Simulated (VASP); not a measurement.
Crystal: Si2As.

```
Si As
1.0
     0.00000    3.21855    3.21855
     3.21855    0.00000    3.21855
     3.21855    3.21855    0.00000
Si As
2 1
Direct
  0.25000 0.25000 0.25000
  0.75000 0.75000 0.75000
  0.00000 0.00000 0.00000
```

The cell was generated, and may not be a known phase.

* Program: VASP 6.6.1
* Task: relaxation of cell and atoms
* Functional: PBE
* Potentials or basis: VASP PAW PBE potentials, release 64 (Si, As)
* Cutoff: 500 eV
* k mesh: 6 × 6 × 6
* Occupations: gaussian, width 0.1 eV
* Spin: no spin polarisation

At the start: pressure -5.7 GPa; volume 22.23 Å³/atom.

Problem. How do energy, volume and symmetry change on relaxing?

Solution. Over 3 steps the energy falls by 56.9 meV/atom and the volume is 19.32 Å³/atom (-13.1 %); space group Fm-3m (No. 225, to 0.1 Å) before and after.

Step by step:
| step | energy change (eV) | largest force (eV/Å) | pressure (GPa) | volume (Å³) |
| --- | --- | --- | --- | --- |
| 1 | 0.0000 | 0.0000 | -5.69 | 66.68 |
| 2 | -0.1662 | 0.0000 | -1.22 | 59.35 |
| 3 | -0.1706 | 0.0000 | 0.26 | 57.95 |

Final structure:
```
Si As
1.0
     0.00000    3.07139    3.07139
     3.07139    0.00000    3.07139
     3.07139    3.07139    0.00000
Si As
2 1
Direct
  0.25000 0.25000 0.25000
  0.75000 0.75000 0.75000
  0.00000 0.00000 0.00000
```

Caveat: an odd number of electrons without spin polarisation forces a metal; a magnetic or distorted state may lie lower.

Timing: the PBE cell relaxation behind this (3 atoms in its input) needed 34 s of wall time on one MPI rank of Intel Xeon (Emerald Rapids). Launch command: `mpirun -np 1 vasp_std > vasp.out`. The host was shared with other jobs, which can slow a run.
